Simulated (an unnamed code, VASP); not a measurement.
**Mn2RuSe4: VASP beside the unnamed code**

```
Mn Ru Se
1.0
     7.92407    0.00000    0.00000
    -3.96204    6.86245    0.00000
     0.00000    0.00000    4.54980
Mn Ru Se
2 1 4
Direct
  0.33333 0.66667 0.50000
  0.66667 0.33333 0.50000
  0.00000 0.00000 0.50000
  0.50000 0.00000 0.50000
  0.00000 0.50000 0.50000
  0.50000 0.50000 0.50000
  0.00000 0.00000 0.00000
```

Alike in both runs: functional PBE; k mesh 2 × 2 × 3; occupations gaussian, width 0.15 eV; collinear spin.

The unnamed code relaxed the structure, and its values are those at the end. VASP's run is a single point on that final structure, the one shown.

|  | VASP | unnamed code |
| --- | --- | --- |
| version | VASP 6.6.1 | unnamed code |
| potentials or method | VASP PAW PBE potentials, release 64 (Mn_pv, Ru_pv, Se) | scalar-relativistic, plane waves, PAW |
| plane-wave cutoff (eV) | 520 | 420 |
| valence electrons in the cell | 64 | 110 |

|  | VASP | unnamed code | unnamed code less VASP |
| --- | --- | --- | --- |
| gap on the k mesh at the Fermi level (eV) | none | none | - |
| pressure (GPa) | 0.3 | 0.2 | -0.07 |
| net moment per atom (μB) | 1.33 | 1.33 | -0.001 |
| size of the moment on the site where the two differ most (μB) | 3.80 | 3.57 | -0.230 |

Site moments also hang on the region over which each program counts them. A gap of «none» marks a metal or a gap that the smearing closes. VASP's potentials hold 64 valence electrons a cell and the unnamed code's 110, so a difference there can come from the potentials and not from the codes.

The k mesh is coarse, so the values compare programs but aren't converged.

Cost of the runs:

|  | VASP | unnamed code |
| --- | --- | --- |
| wall time | not given | 268 s |
| run on | 1 core | 1 thread |
| processor | AMD EPYC 9R45 (Zen 5) | Intel Xeon at 2.5 GHz (Skylake/Cascade Lake) |
| launch command | `mpirun -np 1 vasp_std > vasp.out` | `dft run input.yaml --threads 1 --pin off --max-ram 2560MiB --backend cpu --events-out ev --progress --plain --runs-dir out` |

Each run was timed once on a shared host, so it is rough. The unnamed code's time covers its whole relaxation, of 11 steps. The unnamed code was a development build. These times show the scale of the cost.
